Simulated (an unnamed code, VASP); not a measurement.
# GaN: VASP beside the unnamed code

```
Ga N
1.0
     2.24894   -2.24894    0.00000
     2.24894    0.00000   -2.24894
    10.49489    8.24618    8.24618
Ga N
6 6
Direct
  0.86808 0.86808 0.39580
  0.25696 0.25696 0.22913
  0.47920 0.47920 0.56247
  0.70143 0.70143 0.89580
  0.09031 0.09031 0.72913
  0.64585 0.64585 0.06247
  0.52086 0.52086 0.43747
  0.90974 0.90974 0.27080
  0.13198 0.13198 0.60413
  0.35421 0.35421 0.93747
  0.74309 0.74309 0.77080
  0.29863 0.29863 0.10413
```

Alike in both runs: task single point; functional r2SCAN; k mesh 10 × 10 × 2; occupations gaussian, width 0.05 eV; no spin polarisation.

```csv
,VASP,unnamed code
version,VASP 6.6.1,unnamed code
potentials or method,"VASP PAW PBE potentials, release 64 (Ga_d, N), cutoff 520 eV","scalar-relativistic, plane waves, PAW"
valence electrons in the cell,108,108
```

```tsv
	VASP	unnamed code	unnamed code less VASP
gap on the k mesh at the Fermi level (eV)	1.16	1.17	+0.009
least direct gap on the mesh (eV)	1.17	1.18	+0.009
pressure (GPa)	1.2	0.2	-1.03
traceless stress, the component that is largest in VASP (GPa)	3.33	3.38	+0.050
rms of the force components (eV/Å)	0.266	0.270	+0.0045
```

VASP's potentials were made for PBE, not for r2SCAN. Atom by atom the forces differ by 0.013 eV/Å (rms over components).

Run times:

|  | VASP | unnamed code |
| --- | --- | --- |
| wall time | not given | 98 s |
| run on | 1 core | 2 threads |
| processor | Intel Xeon 6975P-C (Granite Rapids) | Intel Xeon at 2.5 GHz (Skylake/Cascade Lake) |
| launch command | `mpirun -np 1 vasp_std > vasp.out` | `dft run input.yaml --threads 2 --pin off --max-ram 5120MiB --backend cpu --events-out ev --progress --plain --runs-dir out` |

Each run was timed once on a host shared with other jobs, which can slow it. A time includes anything else that the run computed. The unnamed code was a development build.
